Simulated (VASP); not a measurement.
# C in VASP: notebook, part 2 of 2

VASP 6.6.1.

### Step 3. Single point, r2SCANh

POSCAR

```
C
1.0
    2.4562275060      0.0000000000      0.0000000000
   -1.2281137530      2.1271554177      0.0000000000
    0.0000000000      0.0000000000     24.1339601687
C
4
Direct
    0.6666666667      0.3333333333      0.5704754400
    0.3333333333      0.6666666667      0.4295245600
    0.0000000000      0.0000000000      0.4295312300
    0.0000000000      0.0000000000      0.5704687700
```

INCAR.step1

```
SYSTEM = C
PREC     = Accurate       ! precision mode
ENCUT    = 520            ! plane-wave cutoff, eV
EDIFF    = 1E-5           ! SCF threshold, eV
ISMEAR   = -1             ! smearing method
SIGMA    = 0.05           ! smearing width, eV
LREAL    = .FALSE.        ! projectors in reciprocal space
LASPH    = .TRUE.         ! aspherical terms in the spheres
NELM     = 60             ! most SCF steps
ALGO     = Normal         ! electronic algorithm
ISIF     = 2              ! what is computed and relaxed
LWAVE    = .TRUE.         ! write WAVECAR
LCHARG   = .FALSE.        ! write CHGCAR
GGA      = PE             ! functional
NBANDS   = 16             ! bands
```

INCAR.step2

```
SYSTEM = C
PREC     = Accurate       ! precision mode
ENCUT    = 520            ! plane-wave cutoff, eV
EDIFF    = 1E-6           ! SCF threshold, eV
ISMEAR   = -1             ! smearing method
SIGMA    = 0.05           ! smearing width, eV
LREAL    = .FALSE.        ! projectors in reciprocal space
LASPH    = .TRUE.         ! aspherical terms in the spheres
NELM     = 60             ! most SCF steps
ALGO     = Normal         ! electronic algorithm
ISIF     = 2              ! what is computed and relaxed
LWAVE    = .FALSE.        ! write WAVECAR
LCHARG   = .FALSE.        ! write CHGCAR
METAGGA  = R2SCAN         ! meta-GGA
LHFCALC  = .TRUE.         ! exact exchange
AEXX     = 0.1            ! exact-exchange fraction
LMIXTAU  = .TRUE.       
PRECFOCK = Normal       
ISTART   = 1            
NBANDS   = 16             ! bands
```

KPOINTS

```
Automatic mesh
0
G
  6 6 1
  0 0 0
```

Potentials or basis: VASP PAW PBE potentials, release 64 (C).

Launch:

```console
cat potpaw_PBE.64/C/POTCAR > POTCAR
cp INCAR.step1 INCAR
mpirun -np 1 vasp_std > vasp.out
cp INCAR.step2 INCAR
mpirun -np 1 vasp_std > vasp.out
```

OUTCAR:

```text
SYSTEM = C
   PREC = Accurate
   ENCUT = 520
   EDIFF = 1E-6
   ISMEAR = -1
   LREAL = .FALSE.
   LASPH = .TRUE.
   NELM = 60
   ISIF = 2
   METAGGA = R2SCAN
   LHFCALC = .TRUE.
   AEXX = 0.1
   PRECFOCK = Normal
   ISTART = 1

 ion  position               nearest neighbor table
   1  0.667  0.333  0.570-   4 1.42   4 1.42   4 1.42
   2  0.333  0.667  0.430-   3 1.42   3 1.42   3 1.42
   3  0.000  0.000  0.430-   2 1.42   2 1.42   2 1.42
   4  0.000  0.000  0.570-   1 1.42   1 1.42   1 1.42

  LATTYP: Found a hexagonal cell.
 ALAT       =     2.4562275060
 C/A-ratio  =     9.8256208392

  Lattice vectors:

 A1 = (   2.4562275060,   0.0000000000,   0.0000000000)
 A2 = (  -1.2281137530,   2.1271554177,   0.0000000000)
 A3 = (   0.0000000000,   0.0000000000,  24.1339601687)

Analysis of symmetry for initial positions (statically):
=====================================================================
 Subroutine PRICEL returns:
 Original cell was already a primitive cell.

 Routine SETGRP: Setting up the symmetry group for a
 hexagonal supercell.

 Subroutine GETGRP returns: Found 12 space group operations
 (whereof 12 operations were pure point group operations)
 out of a pool of 24 trial point group operations.

The static configuration has the point symmetry D_3d.

Analysis of symmetry for dynamics (positions and initial velocities):
=====================================================================
 Subroutine PRICEL returns:
 Original cell was already a primitive cell.

 Routine SETGRP: Setting up the symmetry group for a
 hexagonal supercell.

 Subroutine GETGRP returns: Found 12 space group operations
 (whereof 12 operations were pure point group operations)
 out of a pool of 24 trial point group operations.

The dynamic configuration has the point symmetry D_3d.

 Subroutine INISYM returns: Found 12 space group operations
 (whereof 12 operations are pure point group operations),
 and found     1 'primitive' translations

----------------------------------------------------------------------------------------

                                     Primitive cell

  volume of cell :     126.0946

  direct lattice vectors                    reciprocal lattice vectors
     2.456227506  0.000000000  0.000000000     0.407128410  0.235055697  0.000000000
    -1.228113753  2.127155418  0.000000000     0.000000000  0.470111395  0.000000000
     0.000000000  0.000000000 24.133960169     0.000000000  0.000000000  0.041435388

  length of vectors
     2.456227506  2.456227506 24.133960169     0.470111395  0.470111395  0.041435388

  position of ions in fractional coordinates (direct lattice)
     0.666666667  0.333333333  0.570475440
     0.333333333  0.666666667  0.429524560
     0.000000000  0.000000000  0.429531230
     0.000000000  0.000000000  0.570468770

  ion indices of the primitive-cell ions
   primitive index   ion index
                 1           1
                 2           2
[... 30 lines left out ...]
            Coordinates               Weight
  0.000000  0.000000  0.000000      1.000000
  0.166667 -0.000000  0.000000      6.000000
  0.333333 -0.000000  0.000000      6.000000
  0.500000 -0.000000  0.000000      3.000000
  0.166667  0.166667  0.000000      6.000000
  0.333333  0.166667  0.000000     12.000000
  0.333333  0.333333  0.000000      2.000000
   k-points           NKPTS =      7   k-points in BZ     NKDIM =     36   number of bands    NBANDS=     16
   number of dos      NEDOS =    301   number of ions     NIONS =      4
   total plane-waves  NPLWV =  58320
   dimension x,y,z NGX =    18 NGY =   18 NGZ =  180
   dimension x,y,z NGXF=    36 NGYF=   36 NGZF=  360
   ions per type =               4
   NGX,Y,Z   is equivalent  to a cutoff of  12.18, 12.18, 12.40 a.u.
   NGXF,Y,Z  is equivalent  to a cutoff of  24.37, 24.37, 24.80 a.u.
 SYSTEM =  C
   PREC   = accura    normal or accurate (medium, high low for compatibility)
   ISTART =      1    job   : 0-new  1-cont  2-samecut
   ICHARG =      0    charge: 1-file 2-atom 10-const
   ISPIN  =      1    spin polarized calculation?
   LNONCOLLINEAR =      F non collinear calculations
   LSORBIT =      F    spin-orbit coupling
   LASPH  =      T    aspherical Exc in radial PAW
   ENCUT  =  520.0 eV  38.22 Ry    6.18 a.u.   4.57  4.57 44.87*2*pi/ulx,y,z
   NELM   =     60;   NELMIN=  2; NELMDL=  0     # of ELM steps
   EDIFF  = 0.1E-05   stopping-criterion for ELM
   LREAL  =      F    real-space projection
   EDIFFG = 0.1E-04   stopping-criterion for IOM
   NSW    =      0    number of steps for IOM
   IBRION =     -1    ionic relax: 0-MD 1-quasi-New 2-CG
   NFREE  =      0    steps in history (QN), initial steepest desc. (CG)
   ISIF   =      2    stress and relaxation
   ISYM   =      3    0-nonsym 1-usesym 2-fastsym
   POTIM  = 0.5000    time-step for ionic-motion
   TEBEG  =    0.0;   TEEND  =   0.0 temperature during run
   PSTRESS=    0.0 pullay stress
   NELECT =      16.0000    total number of electrons
   NUPDOWN=      -1.0000    fix difference up-down
   EMIN   =  10.00;   EMAX   =-10.00  energy-range for DOS
   EFERMI =   0.00;   METHOD = LEGACY
   ISMEAR =    -1;   SIGMA  =   0.05  broadening in eV -4-tet -1-fermi 0-gaus
   EFERMI_NEDOS =   21; number of points for ismear=-14 and -15
   IALGO  =     38    algorithm
   IMIX   =      1    mixing-type and parameters
     AMIX     =   0.40;   BMIX     =  1.00
     AMIX_MAG =   1.60;   BMIX_MAG =  1.00
  volume/ion in A,a.u.               =      31.52       212.73
  Fermi-wavevector in a.u.,A,eV,Ry     =   0.822652  1.554586  9.207823  0.676756
  Thomas-Fermi vector in A             =   1.934024
   LORBIT       =      0    0 simple, 1 ext, 2 COOP (PROOUT), +10 PAW based schemes
   METAGGA = R2SCAN    functional components
   LHFCALC =     T    Hartree Fock is set to
   PRECFOCK=normal    Normal, Fast or Accurate (Low or Medium for compatibility)
   ENCUT4O =  -1.0   cutoff for four orbital integrals eV
   NKREDX  =     1    reduce k-point grid by
   NKREDY  =     1    reduce k-point grid by
   NKREDZ  =     1    reduce k-point grid by
   AEXX    =    0.1000 exact exchange contribution
   HFSCREEN=    0.0000 screening length (either q_TF or 0.3 A-1)
   HFSCREENC=   0.0000 screening length for correlation (either q_TF or 0.3 A-1)
   ENCUTFOCK=  -1.0 apply spherical cutoff to Coloumb kernel
   IVDW    =     0    specifies the selected vdW correction
   LEPSILON=     F    determine dielectric tensor
   LRPA    =     F    only Hartree local field effects (RPA)
 non-spin polarized calculation
  energy-cutoff  :      520.00
  volume of cell :      126.09
 maximum number of plane-waves:      3452
  NGX = 14; NGY = 14; NGZ =140

 number of electron      15.9999997 magnetization

 Free energy of the ion-electron system (eV)
  ---------------------------------------------------
  ext. energy  EPLUGINS =         0.00000000
  ---------------------------------------------------
  free energy    TOTEN  =       -42.34938148 eV

  energy without entropy =      -42.34771137  energy(sigma->0) =      -42.34854643

 E-fermi :  -1.8132     XC(G=0):  -3.0505

 val. band max:       -1.9800572780   @ k =   0.3333   0.3333   0.0000
 cond. band min:      -1.6464611184   @ k =   0.3333   0.3333   0.0000
 fundamental gap:      0.3335961595
 Fermi energy:        -1.8132247382

 k-point     1 :       0.0000    0.0000    0.0000
  band No.  band energies     occupation
      1     -23.7235      2.00000
      2     -23.5862      2.00000
      3     -11.0145      2.00000
      4     -10.0450      2.00000
      5      -5.5407      2.00000
      6      -5.5403      2.00000
[... 110 lines left out ...]
      3     -16.1132      2.00000
      4     -16.0732      2.00000
      5     -13.6855      2.00000
      6     -13.6851      2.00000
[... 8 lines left out ...]
     15      12.1243      0.00000
     16      12.9654      0.00000

------------------------ aborting loop because EDIFF is reached ----------------------------------------

  FORCE on cell =-STRESS in cart. coord.  units (eV):
  Direction    XX          YY          ZZ          XY          YZ          ZX
  --------------------------------------------------------------------------------------
  -------------------------------------------------------------------------------------
  Total       -0.2682684     -0.2682684     -0.0822918      0.0000000     -0.0000000     -0.0000000
  in kB       -3.4086599     -3.4086599     -1.0456121      0.0000000     -0.0000000     -0.0000000
  external PRESSURE =      -2.6209773 kB  Pullay stress =       0.0000000 kB

 VOLUME and BASIS-vectors are now :
 -----------------------------------------------------------------------------
  energy-cutoff  :      520.00
  volume of cell :      126.09
      direct lattice vectors                 reciprocal lattice vectors
     2.456227506  0.000000000  0.000000000     0.407128410  0.235055697  0.000000000
    -1.228113753  2.127155418  0.000000000     0.000000000  0.470111395  0.000000000
     0.000000000  0.000000000 24.133960169     0.000000000  0.000000000  0.041435388

 POSITION                                       TOTAL-FORCE (eV/Angst)
 -----------------------------------------------------------------------------------
      1.22811      0.70905     13.76783        -0.000000      0.000000      0.027577
     -0.00000      1.41810     10.36613         0.000000      0.000000     -0.027577
      0.00000      0.00000     10.36629        -0.000000      0.000000      0.041350
      0.00000      0.00000     13.76767         0.000000      0.000000     -0.041350
 -----------------------------------------------------------------------------------
    total drift:                               -0.000000      0.000000      0.000000

  FREE ENERGIE OF THE ION-ELECTRON SYSTEM (eV)
  ---------------------------------------------------
  free  energy   TOTEN  =       -42.3493814848 eV

  energy  without entropy=      -42.3477113679  energy(sigma->0) =      -42.34854643
```

Wall time 42 min (1 thread of AMD EPYC 7R43 (Zen 3), shared host); peak memory 0.2 GiB.

What came out:

```
Free energy   : -42.3494 eV
Largest force : 0.041 eV/Å
```

Forces in eV/Å, atoms in the order of the input:
```
C    0.000  0.000  0.028
C    0.000  0.000 -0.028
C    0.000  0.000  0.041
C    0.000  0.000 -0.041
```

Caveat: the k points lie up to 0.49 Å⁻¹ apart; there is no dipole correction, which matters where the two faces differ; the PAW data sets were made with another functional, which shifts forces and pressure a little.

### Step 4. Single point, PBE-based screened hybrid with 25 % exact exchange

POSCAR is that of step 3.

INCAR.step1

```
SYSTEM = C
ALGO = Normal
EDIFF = 1E-5
ENCUT = 520
GGA = PE
ISIF = 2
ISMEAR = -1
LASPH = .TRUE.
LREAL = .FALSE.
LWAVE = .TRUE.
NBANDS = 16
NELM = 100
PREC = Accurate
SIGMA = 0.05
```

INCAR.step2

```
SYSTEM = C
AEXX = 0.25
ALGO = Normal
EDIFF = 1E-6
ENCUT = 520
GGA = PE
HFSCREEN = 0.1
ISIF = 2
ISMEAR = -1
ISTART = 1
LASPH = .TRUE.
LCHARG = .TRUE.
LELF = .TRUE.
LHFCALC = .TRUE.
LREAL = .FALSE.
LVHAR = .TRUE.
LWAVE = .FALSE.
NBANDS = 16
NELM = 100
PREC = Accurate
PRECFOCK = Normal
SIGMA = 0.05
```

KPOINTS

```
k-points
0
G
  6 6 1
  0 0 0
```

Potentials or basis: VASP PAW PBE potentials, release 64 (C).

Launch:

```console
cat potpaw_PBE.64/C/POTCAR > POTCAR
cp INCAR.step1 INCAR
mpirun -np 1 vasp_std > vasp.out
cp INCAR.step2 INCAR
mpirun -np 1 vasp_std > vasp.out
```

OUTCAR:

```text
SYSTEM = C
   AEXX = 0.25
   EDIFF = 1E-6
   ENCUT = 520
   GGA = PE
   HFSCREEN = 0.1
   ISIF = 2
   ISMEAR = -1
   ISTART = 1
   LASPH = .TRUE.
   LHFCALC = .TRUE.
   LREAL = .FALSE.
   NELM = 100
   PREC = Accurate
   PRECFOCK = Normal

 ion  position               nearest neighbor table
   1  0.667  0.333  0.570-   4 1.42   4 1.42   4 1.42
   2  0.333  0.667  0.430-   3 1.42   3 1.42   3 1.42
   3  0.000  0.000  0.430-   2 1.42   2 1.42   2 1.42
   4  0.000  0.000  0.570-   1 1.42   1 1.42   1 1.42

  LATTYP: Found a hexagonal cell.
 ALAT       =     2.4562275060
 C/A-ratio  =     9.8256208392

  Lattice vectors:

 A1 = (   2.4562275060,   0.0000000000,   0.0000000000)
 A2 = (  -1.2281137530,   2.1271554177,   0.0000000000)
 A3 = (   0.0000000000,   0.0000000000,  24.1339601687)

[... 161 lines left out ...]
  ext. energy  EPLUGINS =         0.00000000
  ---------------------------------------------------
  free energy    TOTEN  =       -43.32444663 eV

  energy without entropy =      -43.32393361  energy(sigma->0) =      -43.32419012

 E-fermi :  -1.8025     XC(G=0):  -2.5954

 val. band max:       -2.0447808504   @ k =   0.3333   0.3333   0.0000
 cond. band min:      -1.5603993353   @ k =   0.3333   0.3333   0.0000
 fundamental gap:      0.4843815151
 Fermi energy:        -1.8025101804

 k-point     1 :       0.0000    0.0000    0.0000
  band No.  band energies     occupation
      1     -24.2491      2.00000
      2     -24.1066      2.00000
      3     -11.4420      2.00000
      4     -10.4424      2.00000
      5      -6.0026      2.00000
      6      -6.0017      2.00000
[... 110 lines left out ...]
      3     -16.5557      2.00000
      4     -16.5186      2.00000
      5     -14.2099      2.00000
      6     -14.2089      2.00000
[... 8 lines left out ...]
     15      12.0723      0.00000
     16      12.8552      0.00000

------------------------ aborting loop because EDIFF is reached ----------------------------------------

  FORCE on cell =-STRESS in cart. coord.  units (eV):
  Direction    XX          YY          ZZ          XY          YZ          ZX
  --------------------------------------------------------------------------------------
  -------------------------------------------------------------------------------------
  Total       -0.4958371     -0.4958371      0.0811114      0.0000000      0.0000000      0.0000000
  in kB       -6.3001830     -6.3001830      1.0306139      0.0000000      0.0000000      0.0000000
  external PRESSURE =      -3.8565840 kB  Pullay stress =       0.0000000 kB

 VOLUME and BASIS-vectors are now :
 -----------------------------------------------------------------------------
  energy-cutoff  :      520.00
  volume of cell :      126.09
      direct lattice vectors                 reciprocal lattice vectors
     2.456227506  0.000000000  0.000000000     0.407128410  0.235055697  0.000000000
    -1.228113753  2.127155418  0.000000000     0.000000000  0.470111395  0.000000000
     0.000000000  0.000000000 24.133960169     0.000000000  0.000000000  0.041435388

 POSITION                                       TOTAL-FORCE (eV/Angst)
 -----------------------------------------------------------------------------------
      1.22811      0.70905     13.76783        -0.000000     -0.000000      0.055075
     -0.00000      1.41810     10.36613        -0.000000      0.000000     -0.055075
      0.00000      0.00000     10.36629        -0.000000      0.000000      0.022658
      0.00000      0.00000     13.76767         0.000000      0.000000     -0.022658
 -----------------------------------------------------------------------------------
    total drift:                               -0.000000     -0.000000      0.000000

  FREE ENERGIE OF THE ION-ELECTRON SYSTEM (eV)
  ---------------------------------------------------
  free  energy   TOTEN  =       -43.3244466299 eV

  energy  without entropy=      -43.3239336140  energy(sigma->0) =      -43.32419012
```

It took 19 min on 1 thread of Intel Xeon Platinum 8375C at 2.90GHz (Ice Lake), shared host; peak memory 0.32 GiB.

Results:

```yaml
Free_energy: -43.3244 eV
Largest_force: 0.055 eV/Å
```

Forces in eV/Å, atoms in the order of the input:
```
C    0.000  0.000  0.055
C    0.000  0.000 -0.055
C    0.000  0.000  0.023
C    0.000  0.000 -0.023
```

Caveat: the k points lie up to 0.49 Å⁻¹ apart; there is no dipole correction, which matters where the two faces differ; the PAW data sets were made with another functional, which shifts forces and pressure a little.

### Step 5. Overview

```tsv
level	share of exact exchange	screening parameter	largest force (eV/Å)
r2SCAN0	0.25	-	0.05
r2SCANh	0.1	-	0.04
PBE-based screened hybrid with 25 % exact exchange	0.25	0.1 1/Å	0.06
```

Alike in all rows: task single point; potentials or basis VASP PAW PBE potentials, release 64 (C); no spin polarisation; cell as given; k mesh 6 × 6 × 1; cutoff (eV) 520; smearing fermi-dirac 0.05 eV.

Caveats: all runs use coarse meshes; there is no dipole correction, which matters where the two faces differ; the PAW data sets were made with another functional, which shifts forces and pressure a little.

Absolute energies hang on the potentials; compare differences alone.
